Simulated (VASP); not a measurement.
# Al31N32 (a cell with a defect) in VASP: further runs

Al31N32 (a cell with a defect) is run at these levels: HSE06, PBEsol; tasks: single point, relaxation of the atoms.

Everything below comes from runs of VASP 6.6.1. Logs are shortened: lines on timing, memory, paths and dates and some standing lists are left out, and cuts for length are marked.

## 1. The cell of the first run

The cell holds a defect, 63 atoms: a = 8.755 Å, b = 8.755 Å, c = 8.755 Å, α = 90.00°, β = 90.00°, γ = 90.00°.

## 2. Single point, HSE06, collinear spin

The input, POSCAR:

```
Al31N32
1.0
    8.7554440000      0.0000000000      0.0000000000
    0.0000000000      8.7554440000      0.0000000000
    0.0000000000      0.0000000000      8.7554440000
Al N
31 32
Direct
    0.0001370000      0.9995040000      0.0000270000
    0.0004070000      0.9998000000      0.4999720000
    0.0003790000      0.4994600000      0.0002430000
    0.0000110000      0.4991870000      0.4997000000
    0.5000360000      0.9997780000      0.0002770000
    0.4998090000      0.9994110000      0.4997100000
    0.4997710000      0.4991740000      0.9999300000
    0.2497760000      0.2491670000      0.9994070000
    0.2495430000      0.2489590000      0.4980060000
    0.2493230000      0.7494580000      0.0006780000
    0.2493120000      0.7493900000      0.5019780000
    0.7500370000      0.2487090000      0.0007250000
    0.7500290000      0.2486750000      0.5019790000
    0.7503420000      0.7497420000      0.9997660000
    0.7533760000      0.7527960000      0.4959210000
    0.2497980000      0.9989280000      0.2496960000
    0.2493160000      0.0001510000      0.7499880000
    0.2494390000      0.4974240000      0.2494160000
    0.2493690000      0.5014500000      0.7498300000
    0.7500530000      0.0001770000      0.2492350000
    0.7503540000      0.9992670000      0.7502870000
    0.7500440000      0.5014930000      0.2492010000
    0.7532880000      0.4953210000      0.7532680000
    0.9995480000      0.2491580000      0.2496730000
    0.0007890000      0.2486970000      0.7499890000
    0.0007780000      0.7494960000      0.2492190000
    0.9998350000      0.7497470000      0.7502690000
    0.4979630000      0.2488970000      0.2494230000
    0.5020490000      0.2487400000      0.7498530000
    0.5020950000      0.7493830000      0.2492380000
    0.4960130000      0.7527140000      0.7532430000
    0.1250570000      0.1244230000      0.1249320000
    0.1243070000      0.1236800000      0.6248720000
    0.1242390000      0.6243680000      0.1241370000
    0.1238460000      0.6250550000      0.6255730000
    0.6249590000      0.1236310000      0.1241600000
    0.6256690000      0.1232510000      0.6255580000
    0.6256900000      0.6250630000      0.1237760000
    0.6451510000      0.6445070000      0.6450270000
    0.3745550000      0.3739460000      0.1240210000
    0.3623660000      0.3617580000      0.6376630000
    0.3748880000      0.8751580000      0.1241220000
    0.3744290000      0.8752020000      0.6255360000
    0.8758140000      0.3743010000      0.1240980000
    0.8758100000      0.3738020000      0.6255390000
    0.8753390000      0.8747300000      0.1249410000
    0.8763540000      0.8757710000      0.6255960000
    0.3745580000      0.1234850000      0.3744740000
    0.3749020000      0.1236420000      0.8756380000
    0.3621400000      0.6373120000      0.3620650000
    0.3744500000      0.6250390000      0.8757550000
    0.8757900000      0.1235760000      0.3747860000
    0.8753630000      0.1244640000      0.8752550000
    0.8758290000      0.6250470000      0.3743360000
    0.8762970000      0.6250740000      0.8762090000
    0.1240640000      0.3739480000      0.3744870000
    0.1242700000      0.3743290000      0.8756340000
    0.1242360000      0.8751610000      0.3748020000
    0.1250440000      0.8747440000      0.8752530000
    0.6380390000      0.3614430000      0.3619450000
    0.6256250000      0.3738070000      0.8757750000
    0.6256270000      0.8752120000      0.3743540000
    0.6256710000      0.8757390000      0.8762260000
```

The input, INCAR.step1:

```
PREC     = Accurate       # precision mode
ENCUT    = 520            # plane-wave cutoff, eV
EDIFF    = 1E-5           # SCF threshold, eV
ISMEAR   = -1             # smearing method
SIGMA    = 0.05           # smearing width, eV
LREAL    = Auto         
LASPH    = True           # aspherical terms in the spheres
NELM     = 200            # most SCF steps
ALGO     = Normal         # electronic algorithm
ISIF     = 2              # what is computed and relaxed
LWAVE    = True           # write WAVECAR
ISPIN    = 2              # spin polarisation
MAGMOM   = 0 0 0 0 0 0 0 0 0 0 0 0 0 0 0 0 0 0 0 0 0 0 0 0 0 0 0 0 0 0 0 0 0 0 0 0 0 0 0.25 0 0.25 0 0 0 0 0 0 0 0 0.25 0 0 0 0 0 0 0 0 0 0.25 0 0 0 # initial moments
LORBIT   = 11             # projections on sites
NUPDOWN  = 1.0            # fixed moment
NBANDS   = 168            # bands
GGA      = PE             # functional
ISYM     = -1           
GGA_COMPAT= False        
KPAR     = 1
```

The input, INCAR.step2:

```
PREC     = Accurate       # precision mode
ENCUT    = 520            # plane-wave cutoff, eV
EDIFF    = 1E-6           # SCF threshold, eV
ISMEAR   = -1             # smearing method
SIGMA    = 0.05           # smearing width, eV
LREAL    = Auto         
LASPH    = True           # aspherical terms in the spheres
NELM     = 200            # most SCF steps
ALGO     = Normal         # electronic algorithm
ISIF     = 2              # what is computed and relaxed
LWAVE    = False          # write WAVECAR
LCHARG   = True           # write CHGCAR
ISPIN    = 2              # spin polarisation
MAGMOM   = 0 0 0 0 0 0 0 0 0 0 0 0 0 0 0 0 0 0 0 0 0 0 0 0 0 0 0 0 0 0 0 0 0 0 0 0 0 0 0.25 0 0.25 0 0 0 0 0 0 0 0 0.25 0 0 0 0 0 0 0 0 0 0.25 0 0 0 # initial moments
LORBIT   = 11             # projections on sites
NUPDOWN  = 1.0            # fixed moment
GGA      = PE             # functional
LHFCALC  = True           # exact exchange
HFSCREEN = 0.2079         # screening, 1/A
PRECFOCK = Fast         
LELF     = True           # ELF
LVHAR    = True         
NBANDS   = 168            # bands
ISTART   = 1            
ISYM     = -1           
GGA_COMPAT= False        
KPAR     = 1
```

The input, KPOINTS:

```
explicit points
1
Reciprocal
  0.25000000   0.25000000   0.25000000 1
```

Potentials or basis: VASP PAW PBE potentials, release 64 (Al, N).

The run is started by

```
$ cat potpaw_PBE.64/Al/POTCAR potpaw_PBE.64/N/POTCAR > POTCAR
$ cp INCAR.step1 INCAR
$ mpirun -np 4 vasp_std > vasp.out
$ cp INCAR.step2 INCAR
$ mpirun -np 4 vasp_std > vasp.out
```

OUTCAR:

```text
PREC = Accurate
   ENCUT = 520
   EDIFF = 1E-6
   ISMEAR = -1
   LREAL = Auto
   LASPH = True
   NELM = 200
   ISIF = 2
   ISPIN = 2
   LORBIT = 11
   NUPDOWN = 1.0
   GGA = PE
   LHFCALC = True
   HFSCREEN = 0.2079
   PRECFOCK = Fast
   ISTART = 1
   ISYM = -1

 ion  position               nearest neighbor table
   1  0.000  1.000  0.000-  59 1.89  46 1.89  53 1.89  32 1.89  26 3.09  17 3.09  25 3.09  10 3.09
                            20 3.09  24 3.09   8 3.09  12 3.09  16 3.09  27 3.09  21 3.09  14 3.09
   2  0.000  1.000  0.500-  33 1.88  52 1.89  58 1.89  47 1.89  15 3.06   9 3.09  25 3.09  17 3.09
                            13 3.09  11 3.09  24 3.09  16 3.09  27 3.10  21 3.10  26 3.10  20 3.10
   3  0.000  0.499  0.000-  34 1.88  44 1.89  57 1.89  55 1.89  23 3.06  18 3.08  10 3.09  26 3.09
                            22 3.09  19 3.09   8 3.09  24 3.09  27 3.10  14 3.10  25 3.10  12 3.10
   4  0.000  0.499  0.500-  56 1.89  54 1.90  45 1.90  35 1.90  19 3.09  11 3.09  18 3.09   9 3.09
                            24 3.10  15 3.10  23 3.10  22 3.10  13 3.10  25 3.10  26 3.10  27 3.10
   5  0.500  1.000  0.000-  36 1.88  42 1.89  49 1.89  63 1.89  31 3.06  28 3.08  12 3.09  20 3.09
                            30 3.09  29 3.09   8 3.09  16 3.09  21 3.10  14 3.10  17 3.10  10 3.10
   6  0.500  0.999  0.500-  48 1.89  62 1.90  43 1.90  37 1.90  29 3.09  13 3.09  28 3.09   9 3.09
                            16 3.10  15 3.10  31 3.10  30 3.10  11 3.10  20 3.10  17 3.10  21 3.10
   7  0.500  0.499  1.000-  40 1.89  51 1.90  61 1.90  38 1.90  30 3.09  22 3.09  28 3.09  18 3.09
                             8 3.10  23 3.10  31 3.10  19 3.10  29 3.10  12 3.10  10 3.10  14 3.10
   8  0.250  0.249  0.999-  40 1.89  49 1.89  57 1.89  32 1.90  28 3.08  18 3.08  25 3.09  17 3.09
                             1 3.09   5 3.09   3 3.09   7 3.10  24 3.10  16 3.10  29 3.11  19 3.11
   9  0.250  0.249  0.498-  41 1.86  56 1.89  48 1.89  33 1.91  28 3.08  18 3.08   2 3.09  24 3.09
[... 63 lines left out ...]
  50  0.362  0.637  0.362-  11 1.85  30 1.85  18 1.86
  51  0.374  0.625  0.876-  31 1.88  10 1.89  19 1.89   7 1.90
  52  0.876  0.124  0.375-   2 1.89  24 1.89  20 1.89  13 1.91
  53  0.875  0.124  0.875-   1 1.89  25 1.90  12 1.90  21 1.90
  54  0.876  0.625  0.374-  15 1.88  22 1.89  26 1.89   4 1.90
  55  0.876  0.625  0.876-   3 1.89  27 1.89  14 1.89  23 1.90
  56  0.124  0.374  0.374-  18 1.89   9 1.89  24 1.89   4 1.89
  57  0.124  0.374  0.876-   3 1.89   8 1.89  25 1.89  19 1.91
  58  0.124  0.875  0.375-   2 1.89  16 1.89  26 1.89  11 1.91
  59  0.125  0.875  0.875-   1 1.89  17 1.90  10 1.90  27 1.90
  60  0.638  0.361  0.362-  13 1.85  22 1.85  28 1.86
  61  0.626  0.374  0.876-  23 1.88  12 1.89  29 1.89   7 1.90
  62  0.626  0.875  0.374-  15 1.88  30 1.89  20 1.89   6 1.90
  63  0.626  0.876  0.876-   5 1.89  21 1.89  14 1.89  31 1.90

IMPORTANT INFORMATION: All symmetrisations will be switched off!
NOSYMM: (Re-)initialisation of all symmetry stuff for point group C_1.

----------------------------------------------------------------------------------------

                                     Primitive cell

  volume of cell :     671.1731

  direct lattice vectors                    reciprocal lattice vectors
     8.755444000  0.000000000  0.000000000     0.114214653  0.000000000  0.000000000
     0.000000000  8.755444000  0.000000000     0.000000000  0.114214653  0.000000000
     0.000000000  0.000000000  8.755444000     0.000000000  0.000000000  0.114214653

  length of vectors
     8.755444000  8.755444000  8.755444000     0.114214653  0.114214653  0.114214653

  position of ions in fractional coordinates (direct lattice)
     0.000137000  0.999504000  0.000027000
     0.000407000  0.999800000  0.499972000
     0.000379000  0.499460000  0.000243000
     0.000011000  0.499187000  0.499700000
     0.500036000  0.999778000  0.000277000
     0.499809000  0.999411000  0.499710000
[... 55 lines left out ...]
     0.625627000  0.875212000  0.374354000
     0.625671000  0.875739000  0.876226000

  ion indices of the primitive-cell ions
   primitive index   ion index
                 1           1
[... 131 lines left out ...]
 spin polarized calculation
  energy-cutoff  :      520.00
  volume of cell :      671.17
 maximum number of plane-waves:     18052
 NGX is ok and might be reduce to    70

 number of electron     252.9999946 magnetization       0.9999999

 Free energy of the ion-electron system (eV)
  ---------------------------------------------------
  ext. energy  EPLUGINS =         0.00000000
  ---------------------------------------------------
  free energy    TOTEN  =      -543.39748927 eV

  energy without entropy =     -543.39748887  energy(sigma->0) =     -543.39748907

 E-fermi :   6.4885     XC(G=0):  -8.8999

 val. band max:        5.7267443370   @ k =   0.2500   0.2500   0.2500
 cond. band min:       7.2825010097   @ k =   0.2500   0.2500   0.2500
 fundamental gap:      1.5557566727
 Fermi energy:         5.9141979097

 spin component 1

 k-point     1 :       0.2500    0.2500    0.2500
  band No.  band energies     occupation
      1     -11.5203      1.00000
      2     -10.9722      1.00000
      3     -10.9711      1.00000
      4     -10.8326      1.00000
      5     -10.4606      1.00000
      6     -10.4596      1.00000
[... 130 lines left out ...]
    137      11.9284      0.00000
    138      11.9644      0.00000
 Fermi energy:         6.4885278067

 spin component 2

 k-point     1 :       0.2500    0.2500    0.2500
  band No.  band energies     occupation
      1     -11.5423      1.00000
      2     -10.9895      1.00000
      3     -10.9121      1.00000
      4     -10.9119      1.00000
      5     -10.4816      1.00000
      6     -10.3974      1.00000
[... 130 lines left out ...]
    137      11.9379      0.00000
    138      11.9718      0.00000
 [bands above 138 left out]

------------------------ aborting loop because EDIFF is reached ----------------------------------------

  FORCE on cell =-STRESS in cart. coord.  units (eV):
  Direction    XX          YY          ZZ          XY          YZ          ZX
  --------------------------------------------------------------------------------------
  -------------------------------------------------------------------------------------
  Total       -3.0872663     -3.0820453     -3.1073008     -0.3198233     -0.3335198     -0.3296880
  in kB       -7.3697058     -7.3572427     -7.4175307     -0.7634598     -0.7961552     -0.7870081
  external PRESSURE =      -7.3814931 kB  Pullay stress =       0.0000000 kB

 VOLUME and BASIS-vectors are now :
 -----------------------------------------------------------------------------
  energy-cutoff  :      520.00
  volume of cell :      671.17
      direct lattice vectors                 reciprocal lattice vectors
     8.755444000  0.000000000  0.000000000     0.114214653  0.000000000  0.000000000
     0.000000000  8.755444000  0.000000000     0.000000000  0.114214653  0.000000000
     0.000000000  0.000000000  8.755444000     0.000000000  0.000000000  0.114214653

 POSITION                                       TOTAL-FORCE (eV/Angst)
 -----------------------------------------------------------------------------------
      0.00120      8.75110      0.00024        -0.000617      0.007007      0.003147
      0.00356      8.75369      4.37748         0.001048      0.001147     -0.012306
      0.00332      4.37299      0.00213         0.003989     -0.011884     -0.000112
      0.00010      4.37060      4.37510         0.016911     -0.005759     -0.004678
      4.37804      8.75350      0.00243        -0.011504      0.003096     -0.003459
      4.37605      8.75029      4.37518        -0.012069      0.019593     -0.006452
[... 55 lines left out ...]
      5.47764      7.66287      3.27764        -0.026051     -0.083843      0.048913
      5.47803      7.66748      7.67175        -0.050848     -0.061907     -0.057696
 -----------------------------------------------------------------------------------
    total drift:                               -0.011363     -0.019995     -0.007512

  FREE ENERGIE OF THE ION-ELECTRON SYSTEM (eV)
  ---------------------------------------------------
  free  energy   TOTEN  =      -543.3974892716 eV

  energy  without entropy=     -543.3974888709  energy(sigma->0) =     -543.39748907

 total charge

# of ion       s       p       d       tot
------------------------------------------
    1        0.422   0.461   0.000   0.883
    2        0.426   0.465   0.000   0.891
    3        0.426   0.465   0.000   0.891
    4        0.421   0.456   0.000   0.876
    5        0.426   0.465   0.000   0.891
    6        0.421   0.456   0.000   0.876
[... 55 lines left out ...]
   62        1.223   2.649   0.000   3.872
   63        1.225   2.645   0.000   3.870
--------------------------------------------------
tot         52.413  98.423   0.000 150.835

 magnetization (x)

# of ion       s       p       d       tot
------------------------------------------
    1       -0.000  -0.000   0.000  -0.000
    2       -0.001   0.001   0.000  -0.001
    3       -0.001   0.001   0.000  -0.001
    4        0.000   0.000   0.000   0.000
    5       -0.001   0.001   0.000  -0.001
    6        0.000   0.000   0.000   0.000
[... 55 lines left out ...]
   62       -0.000  -0.001   0.000  -0.001
   63       -0.002  -0.024   0.000  -0.026
--------------------------------------------------
tot          0.010   0.758   0.000   0.769
```

Wall time 15 min (4 MPI ranks of Intel Xeon 6975P-C (Granite Rapids), shared host); peak memory 0.64 GiB.

Results:

* Free energy: -543.3975 eV
* Pressure: -0.7 GPa
* Largest force: 0.281 eV/Å
* Net moment: 1.00 μB per cell
* Site moments: Al -0.00, +0.00, -0.01, +0.01 (each value once); N +0.00, +0.01, -0.00, -0.57, +0.41, +0.03, -0.03, +0.42 (each value once) μB
* Valence electrons inside the program's atomic spheres: Al 0.88, 0.89 (each value once); N 3.87, 3.74, 3.77, 3.86 (each value once)

Forces on the atoms (eV/Å):
```
Al  -0.001  0.007  0.003
Al   0.001  0.001 -0.012
Al   0.004 -0.012  0.000
Al   0.017 -0.006 -0.005
Al  -0.012  0.003 -0.003
Al  -0.012  0.020 -0.006
Al  -0.005 -0.005  0.021
Al  -0.026 -0.022 -0.021
Al  -0.079 -0.082 -0.057
Al  -0.024  0.042  0.029
Al  -0.124  0.105  0.039
Al   0.049 -0.025  0.025
Al   0.107 -0.126  0.038
Al   0.042  0.045 -0.003
Al   0.185  0.179 -0.097
Al  -0.028 -0.022 -0.027
Al  -0.019  0.031  0.040
Al  -0.081 -0.057 -0.086
Al  -0.117  0.039  0.107
Al   0.045  0.025 -0.024
Al   0.041  0.002  0.038
Al   0.108  0.038 -0.125
Al   0.191 -0.092  0.182
Al  -0.021 -0.025 -0.026
Al   0.032 -0.020  0.041
Al   0.030  0.039 -0.024
Al   0.002  0.042  0.039
Al  -0.049 -0.090 -0.089
Al   0.036 -0.117  0.103
Al   0.034  0.105 -0.124
Al  -0.099  0.187  0.185
N    0.010  0.011  0.011
N    0.023  0.025 -0.024
N    0.028 -0.025  0.031
N    0.059 -0.026 -0.029
N   -0.029  0.030  0.031
N   -0.027  0.059 -0.027
N   -0.033 -0.031  0.060
N   -0.041 -0.040 -0.042
N    0.028  0.034  0.040
N    0.009  0.006 -0.055
N    0.036 -0.045  0.044
N    0.052 -0.085 -0.027
N   -0.050  0.030  0.045
N   -0.084  0.051 -0.027
N   -0.022 -0.019  0.012
N   -0.061 -0.061 -0.051
N    0.032  0.042  0.035
N    0.033  0.038 -0.042
N    0.015 -0.058  0.012
N    0.048 -0.030 -0.088
N   -0.046  0.046  0.033
N   -0.024  0.008 -0.018
N   -0.085 -0.027  0.052
N   -0.060 -0.054 -0.058
N    0.042  0.031  0.030
N    0.037  0.028 -0.043
N    0.040 -0.043  0.033
N    0.011 -0.024 -0.022
N   -0.060  0.019  0.019
N   -0.030  0.048 -0.086
N   -0.026 -0.084  0.049
N   -0.051 -0.062 -0.058
```

Stress tensor (GPa, compression positive):
```
-0.74 -0.08 -0.08
-0.08 -0.74 -0.08
-0.08 -0.08 -0.74
```

Caveat: the PAW data sets were made with another functional, which shifts forces and pressure a little; the total moment is fixed, so each spin has its own Fermi level and the state may be an excited one.

[end of part 1 of 2]
